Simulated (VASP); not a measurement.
# Ta in VASP: notebook, part 2 of 2

VASP 6.6.1. Earlier steps stand in the parts before.

### Step 5. Single point, PBE, collinear spin

Input file INCAR:

```
SYSTEM = Ta
ALGO = Normal
EDIFF = 1E-7
ENCUT = 520
GGA = PE
ISIF = 2
ISMEAR = 0
ISPIN = 2
LASPH = .TRUE.
LCHARG = .FALSE.
LMAXMIX = 4
LORBIT = 11
LREAL = .FALSE.
LWAVE = .FALSE.
MAGMOM = 1.5 1.5
NBANDS = 22
NELM = 150
PREC = Accurate
SIGMA = 0.05
```

Input file KPOINTS:

```
k-points
0
G
  1 1 13
  0 0 0
```

Input file POSCAR:

```
Ta
1.0
    9.0000000000      0.0000000000      0.0000000000
    0.0000000000      9.3000000000      0.0000000000
    0.0000000000      0.0000000000      5.1734810491
Ta
2
Direct
    0.5000000000      0.5000000000      0.0000000000
    0.5000000000      0.5000000000      0.4650000000
```

Potentials or basis: VASP PAW PBE potentials, release 64 (Ta_pv).

Run with:

```sh
$ cat potpaw_PBE.64/Ta_pv/POTCAR > POTCAR
$ mpirun -np 1 vasp_std > vasp.out
```

OUTCAR:

```text
SYSTEM = Ta
   EDIFF = 1E-7
   ENCUT = 520
   GGA = PE
   ISIF = 2
   ISMEAR = 0
   ISPIN = 2
   LASPH = .TRUE.
   LORBIT = 11
   LREAL = .FALSE.
   NELM = 150
   PREC = Accurate

 ion  position               nearest neighbor table
   1  0.500  0.500  0.000-   2 2.41   2 2.77
   2  0.500  0.500  0.465-   1 2.41   1 2.77

  LATTYP: Found a simple orthorhombic cell.
 ALAT       =     5.1734810491
 B/A-ratio  =     1.7396410491
 C/A-ratio  =     1.7976290841

  Lattice vectors:

 A1 = (   0.0000000000,   0.0000000000,   5.1734810491)
 A2 = (   9.0000000000,   0.0000000000,   0.0000000000)
 A3 = (   0.0000000000,   9.3000000000,   0.0000000000)

Analysis of symmetry for initial positions (statically):
=====================================================================
 Subroutine PRICEL returns:
 Original cell was already a primitive cell.

 Routine SETGRP: Setting up the symmetry group for a
 simple orthorhombic supercell.

 Subroutine GETGRP returns: Found  8 space group operations
 (whereof  4 operations were pure point group operations)
 out of a pool of  8 trial point group operations.

The static configuration has the point symmetry C_2v.
 The point group associated with its full space group is D_2h.

Analysis of symmetry for dynamics (positions and initial velocities):
=====================================================================
 Subroutine PRICEL returns:
 Original cell was already a primitive cell.

 Routine SETGRP: Setting up the symmetry group for a
 simple orthorhombic supercell.

 Subroutine GETGRP returns: Found  8 space group operations
 (whereof  4 operations were pure point group operations)
 out of a pool of  8 trial point group operations.

The dynamic configuration has the point symmetry C_2v.
 The point group associated with its full space group is D_2h.

Analysis of structural, dynamic, and magnetic symmetry:
=====================================================================
 Subroutine PRICEL returns:
 Original cell was already a primitive cell.

 Routine SETGRP: Setting up the symmetry group for a
 simple orthorhombic supercell.

 Subroutine GETGRP returns: Found  8 space group operations
 (whereof  4 operations were pure point group operations)
 out of a pool of  8 trial point group operations.

The overall configuration has the point symmetry C_2v.
 The point group associated with its full space group is D_2h.

 Subroutine INISYM returns: Found  8 space group operations
 (whereof  4 operations are pure point group operations),
 and found     1 'primitive' translations

----------------------------------------------------------------------------------------

                                     Primitive cell

  volume of cell :     433.0204

  direct lattice vectors                    reciprocal lattice vectors
     9.000000000  0.000000000  0.000000000     0.111111111  0.000000000  0.000000000
     0.000000000  9.300000000  0.000000000     0.000000000  0.107526882  0.000000000
     0.000000000  0.000000000  5.173481049     0.000000000  0.000000000  0.193293450

[... 54 lines left out ...]
   NGXF,Y,Z  is equivalent  to a cutoff of  25.86, 25.03, 25.71 a.u.
 SYSTEM =  Ta
   PREC   = accura    normal or accurate (medium, high low for compatibility)
   ISTART =      0    job   : 0-new  1-cont  2-samecut
   ICHARG =      2    charge: 1-file 2-atom 10-const
   ISPIN  =      2    spin polarized calculation?
   LNONCOLLINEAR =      F non collinear calculations
   LSORBIT =      F    spin-orbit coupling
   LASPH  =      T    aspherical Exc in radial PAW
   ENCUT  =  520.0 eV  38.22 Ry    6.18 a.u.  16.73 17.29  9.62*2*pi/ulx,y,z
   NELM   =    150;   NELMIN=  2; NELMDL= -5     # of ELM steps
   EDIFF  = 0.1E-06   stopping-criterion for ELM
   LREAL  =      F    real-space projection
   EDIFFG = 0.1E-05   stopping-criterion for IOM
   NSW    =      0    number of steps for IOM
   IBRION =     -1    ionic relax: 0-MD 1-quasi-New 2-CG
   NFREE  =      0    steps in history (QN), initial steepest desc. (CG)
   ISIF   =      2    stress and relaxation
   ISYM   =      2    0-nonsym 1-usesym 2-fastsym
   POTIM  = 0.5000    time-step for ionic-motion
   TEBEG  =    0.0;   TEEND  =   0.0 temperature during run
   PSTRESS=    0.0 pullay stress
   NELECT =      22.0000    total number of electrons
   NUPDOWN=      -1.0000    fix difference up-down
   EMIN   =  10.00;   EMAX   =-10.00  energy-range for DOS
   EFERMI =   0.00;   METHOD = LEGACY
   ISMEAR =     0;   SIGMA  =   0.05  broadening in eV -4-tet -1-fermi 0-gaus
   EFERMI_NEDOS =   21; number of points for ismear=-14 and -15
   IALGO  =     38    algorithm
   IMIX   =      4    mixing-type and parameters
     AMIX     =   0.40;   BMIX     =  1.00
     AMIX_MAG =   1.60;   BMIX_MAG =  1.00
  volume/ion in A,a.u.               =     216.51      1461.08
  Fermi-wavevector in a.u.,A,eV,Ry     =   0.606335  1.145808  5.002082  0.367643
  Thomas-Fermi vector in A             =   1.660391
   LORBIT       =     11    0 simple, 1 ext, 2 COOP (PROOUT), +10 PAW based schemes
   GGA     = PE    functional components
   LHFCALC =     F    Hartree Fock is set to
   AEXX    =    0.0000 exact exchange contribution
   IVDW    =     0    specifies the selected vdW correction
   LEPSILON=     F    determine dielectric tensor
   LRPA    =     F    only Hartree local field effects (RPA)
 spin polarized calculation
 Gauss-broadening in eV      SIGMA  =   0.05
  energy-cutoff  :      520.00
  volume of cell :      433.02
 maximum number of plane-waves:     11681
 NGX is ok and might be reduce to    70

 number of electron      22.0000002 magnetization       1.9999994

 Free energy of the ion-electron system (eV)
  ---------------------------------------------------
  ext. energy  EPLUGINS =         0.00000000
  ---------------------------------------------------
  free energy    TOTEN  =       -13.21548559 eV

  energy without entropy =      -13.21295754  energy(sigma->0) =      -13.21422157

 E-fermi :  -3.0587     XC(G=0):  -2.7481

 val. band max:       -3.1112631215   @ k =   0.0000   0.0000   0.3846
 cond. band min:      -3.0057528052   @ k =   0.0000   0.0000   0.4615
 fundamental gap:      0.1055103163
 Fermi energy:        -3.0587149882

 spin component 1

 k-point     1 :       0.0000    0.0000    0.0000
  band No.  band energies     occupation
      1     -38.4903      1.00000
      2     -38.2233      1.00000
      3     -38.2224      1.00000
      4     -37.9652      1.00000
      5     -37.9644      1.00000
      6     -36.4024      1.00000
[... 164 lines left out ...]
     21       1.4937      0.00000
     22       1.6419      0.00000
 Fermi energy:        -3.0587149882

 spin component 2

 k-point     1 :       0.0000    0.0000    0.0000
  band No.  band energies     occupation
      1     -38.3143      1.00000
      2     -37.7021      1.00000
      3     -37.7021      1.00000
      4     -37.4410      1.00000
      5     -37.4409      1.00000
      6     -36.2308      1.00000
[... 164 lines left out ...]
     21       1.6302      0.00000
     22       1.9933      0.00000

------------------------ aborting loop because EDIFF is reached ----------------------------------------

  FORCE on cell =-STRESS in cart. coord.  units (eV):
  Direction    XX          YY          ZZ          XY          YZ          ZX
  --------------------------------------------------------------------------------------
  -------------------------------------------------------------------------------------
  Total       -0.1288437     -0.0964643     -7.4671978      0.0000000      0.0000000      0.0000000
  in kB       -0.4767221     -0.3569184    -27.6286661      0.0000000      0.0000000      0.0000000
  external PRESSURE =      -9.4874356 kB  Pullay stress =       0.0000000 kB

 VOLUME and BASIS-vectors are now :
 -----------------------------------------------------------------------------
  energy-cutoff  :      520.00
  volume of cell :      433.02
      direct lattice vectors                 reciprocal lattice vectors
     9.000000000  0.000000000  0.000000000     0.111111111  0.000000000  0.000000000
     0.000000000  9.300000000  0.000000000     0.000000000  0.107526882  0.000000000
     0.000000000  0.000000000  5.173481049     0.000000000  0.000000000  0.193293450

 POSITION                                       TOTAL-FORCE (eV/Angst)
 -----------------------------------------------------------------------------------
      4.50000      4.65000      0.00000         0.000000      0.000000      1.763846
      4.50000      4.65000      2.40567         0.000000      0.000000     -1.763846
 -----------------------------------------------------------------------------------
    total drift:                                0.000000      0.000000      0.000002

  FREE ENERGIE OF THE ION-ELECTRON SYSTEM (eV)
  ---------------------------------------------------
  free  energy   TOTEN  =       -13.2154855942 eV

  energy  without entropy=      -13.2129575405  energy(sigma->0) =      -13.21422157

 total charge

# of ion       s       p       d       tot
------------------------------------------
    1        0.414   5.973   2.441   8.828
    2        0.414   5.973   2.441   8.828
--------------------------------------------------
tot          0.828  11.946   4.882  17.657

 magnetization (x)

# of ion       s       p       d       tot
------------------------------------------
    1        0.025   0.003   0.599   0.627
    2        0.025   0.003   0.599   0.627
--------------------------------------------------
tot          0.051   0.005   1.198   1.254
```

OSZICAR:

```text
N       E                     dE             d eps       ncg     rms          rms(c)
DAV:   1     0.833884183410E+02    0.83388E+02   -0.10096E+04   824   0.665E+02
DAV:   2    -0.476298728114E+01   -0.88151E+02   -0.85140E+02   908   0.142E+02
[... 14 lines left out ...]
DAV:  17    -0.132154377232E+02   -0.16748E-04   -0.71228E-05   616   0.377E-02    0.245E-03
DAV:  18    -0.132154894843E+02   -0.51761E-04   -0.69863E-05   616   0.306E-02    0.162E-03
DAV:  19    -0.132154867613E+02    0.27230E-05   -0.13780E-05   636   0.135E-02    0.833E-04
DAV:  20    -0.132154866217E+02    0.13962E-06   -0.85101E-06   616   0.926E-03    0.438E-04
DAV:  21    -0.132154856920E+02    0.92967E-06   -0.30141E-06   628   0.701E-03    0.184E-04
DAV:  22    -0.132154855942E+02    0.97840E-07   -0.89984E-07   664   0.424E-03
   1 F= -.13215486E+02 E0= -.13214222E+02  d E =-.252805E-02  mag=     2.0000
```

stdout:

```text
POSCAR found type information on POSCAR Ta
 POSCAR found :  1 types and       2 ions
 scaLAPACK will be used
 LDA part: xc-table for (Slater+PW92), standard interpolation
 POSCAR, INCAR and KPOINTS ok, starting setup
 FFT: planning ... GRIDC
 FFT: planning ... GRID_SOFT
 FFT: planning ... GRID
 WAVECAR not read
 entering main loop
```

It took 1.9 min on 1 thread of Intel Xeon 6975P-C (Granite Rapids), shared host; peak memory 0.62 GiB.

What came out:

| Property | Result |
| --- | --- |
| Free energy | -13.2155 eV |
| Largest force | 1.764 eV/Å |
| Band gap on the k mesh | zero (filled and empty bands overlap) |
| Net moment | 2.00 μB per cell |
| Site moments | Ta +0.63 μB |
| Valence electrons inside the program's atomic spheres | Ta 8.83 |

Forces on the atoms (eV/Å):
```
Ta   0.000  0.000  1.764
Ta   0.000  0.000 -1.764
```

Caveat: spin-orbit coupling is left out, which moves the levels of the heavy elements.

### Step 6. Summary

```tsv
cell	k mesh	gap on the mesh (eV)	moment (μB)	largest force (eV/Å)
a = 9.000, b = 9.300, c = 2.423 Å, 1 atom, atomic positions A	1 × 1 × 25	none	1.16	-
a = 9.000, b = 9.300, c = 2.587 Å, 1 atom, atomic positions A	1 × 1 × 25	none	1.28	-
a = 9.000, b = 9.300, c = 5.007 Å, 2 atoms, atomic positions B	1 × 1 × 13	0.36	2.00	0.26
a = 9.000, b = 9.300, c = 5.173 Å, 2 atoms, atomic positions C	1 × 1 × 13	none	2.00	1.76
```

Alike in all rows: task single point; level PBE; potentials or basis VASP PAW PBE potentials, release 64 (Ta_pv); spin collinear; cutoff (eV) 520; smearing gaussian 0.05 eV.

Caveats: spin-orbit coupling is left out, which moves the levels of the heavy elements.

Absolute energies hang on the potentials; compare differences alone.

The gap in the log of VASP goes by the Fermi energy; the results here count the filled bands.